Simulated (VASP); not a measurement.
**KBr: single point with PBE-based screened hybrid with 40 % exact exchange**

Crystal: KBr.

```
Br K
1.0
     0.00000    3.30000    3.30000
     3.30000    0.00000    3.30000
     3.30000    3.30000    0.00000
Br K
1 1
Direct
  0.50000 0.50000 0.50000
  0.00000 0.00000 0.00000
```

| Item | Value |
| --- | --- |
| Program | VASP 6.6.1 |
| Task | single point |
| Functional | PBE-based screened hybrid with 40 % exact exchange |
| Potentials or basis | VASP PAW PBE potentials, release 64 (Br, K_sv) |
| Cutoff | 520 eV |
| k mesh | 4 × 4 × 4 |
| Occupations | fermi-dirac, width 0.05 eV |
| Spin | no spin polarisation |
| Dipole correction | no |
| Grid for exact exchange (PRECFOCK) | Normal |
| Share of exact exchange | 0.4 |
| Further INCAR settings | ALGO = Normal; EDIFF = 1e-06; NBANDS = 15 |
| Screening parameter | 0.2 1/Å |

The pressure is 0.3 GPa and the band gap on the k mesh is 6.35 eV.

Levels at points of the mesh, in eV from the valence-band top:
```csv
k point,band 4,band 5,band 6,band 7,band 8,band 9,band 10,band 11,band 12,band 13
"(0.00, 0.00, 0.00)",-12.58,-12.58,0.00,0.00,0.00,6.35,9.83,9.83,9.83,10.86
"(0.50, 0.00, 0.00)",-12.58,-12.31,-1.26,-0.35,-0.35,8.49,10.44,12.21,12.21,12.40
"(0.50, 0.50, 0.00)",-12.61,-12.61,-0.90,-0.32,-0.32,7.83,9.32,11.59,11.99,12.34
```

Run time: 4.3 min on 1 thread of Intel(R) Xeon(R) 6975P-C (Granite Rapids), on a shared host, peak memory 0.31 GiB.

Caveat: the PAW data sets were made with another functional, which shifts forces and pressure a little.
